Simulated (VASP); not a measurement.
Rb3Cd, 4 atoms in the cell. The structure is cubic, space group Pm-3m (No. 221). Conventional cell: a = 6.118 Å, b = 6.118 Å, c = 6.118 Å, α = 90.00°, β = 90.00°, γ = 90.00°. Within 5.7 Å of Rb (site symmetry 4/mmm) lie 8 Rb at 4.33 Å and 4 Cd at 4.33 Å. Within 5.7 Å of Cd (site symmetry m-3m) lie 12 Rb at 4.33 Å. 

| Item | Value |
| --- | --- |
| Program | VASP 6.6.1 |
| Task | single point |
| Functional | PBEsol |
| Potentials or basis | VASP PAW PBE potentials, release 64 (Rb_sv, Cd) |
| Cutoff | 520 eV |
| k mesh | 7 × 7 × 7 |
| Occupations | methfessel-paxton, width 0.02 eV |
| Spin | no spin polarisation |
| Dipole correction | no |
| Further INCAR settings | ALGO = Normal; EDIFF = 1e-07; NBANDS = 28 |

Potentials or basis: VASP PAW PBE potentials, release 64 (Rb_sv, Cd).

The run is started by

```console
$ cat potpaw_PBE.64/Rb_sv/POTCAR potpaw_PBE.64/Cd/POTCAR > POTCAR
$ mpirun -np 1 vasp_std > vasp.out
```

Hardware: 1 thread of AMD EPYC 9R45 96-Core Processor (Zen 5) (shared host).

Problem. Estimate the wall time of this run.

Solution. Run time: 67 s on 1 thread of AMD EPYC 9R45 96-Core Processor (Zen 5), on a shared host, peak memory 0.35 GiB. Counts: scf iterations 13, k points 20.
